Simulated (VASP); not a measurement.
Wanted: the native input for a VASP 6.6.1 run.

| Quantity | Value |
| --- | --- |
| Task | electric field gradients |
| Functional | PBE |
| Potentials or basis | VASP PAW PBE potentials, release 64 (Bi_d) |
| Cutoff | 520 eV |
| k mesh | 11 × 11 × 11 |
| Occupations | fermi-dirac, width 0.03 eV |
| Spin | no spin polarisation |
| Dipole correction | no |
| Further INCAR settings | ALGO = Normal; EDIFF = 1e-08; NBANDS = 22 |

The structure of Bi lies in POSCAR:

```
Bi
1.0
    2.2729996784      1.3123169762      3.9540000000
   -2.2729996784      1.3123169762      3.9540000000
    0.0000000000     -2.6246339523      3.9540000000
Bi
2
Direct
    0.2338900000      0.2338900000      0.2338900000
    0.7661100000      0.7661100000      0.7661100000
```

One way to write it, as run:

INCAR

```
PREC = Accurate ; ENCUT = 520
EDIFF = 1E-8 ; ISMEAR = -1
SIGMA = 0.03 ; LREAL = F
LASPH = T ; NELM = 80
ALGO = Normal ; ISIF = 2
LWAVE = F ; LCHARG = F
GGA = PE ; LEFG = T
NBANDS = 22
```

KPOINTS

```
Automatic mesh
0
Gamma
  11 11 11
```

Potentials or basis: VASP PAW PBE potentials, release 64 (Bi_d).

Run with:

```bash
$ cat potpaw_PBE.64/Bi_d/POTCAR > POTCAR
$ mpirun -np 1 vasp_std > vasp.out
```

Results of the run:

* Pressure: 1.7 GPa
* Largest force: 0.198 eV/Å
* Band gap on the k mesh: zero (bands 15 and 16 overlap by 0.05 eV)
* Largest electric field gradient by atom: Bi -34.2 V/Å²

Caveat: without QUAD_EFG the Cq values of the log hold for a quadrupole moment of 1 mb, not for the nuclei; spin-orbit coupling is left out, which moves the levels of the heavy elements.

Run time: 3.4 min on 1 thread of Intel(R) Xeon(R) Platinum 8488C (Sapphire Rapids) (shared host), peak memory 0.32 GiB.
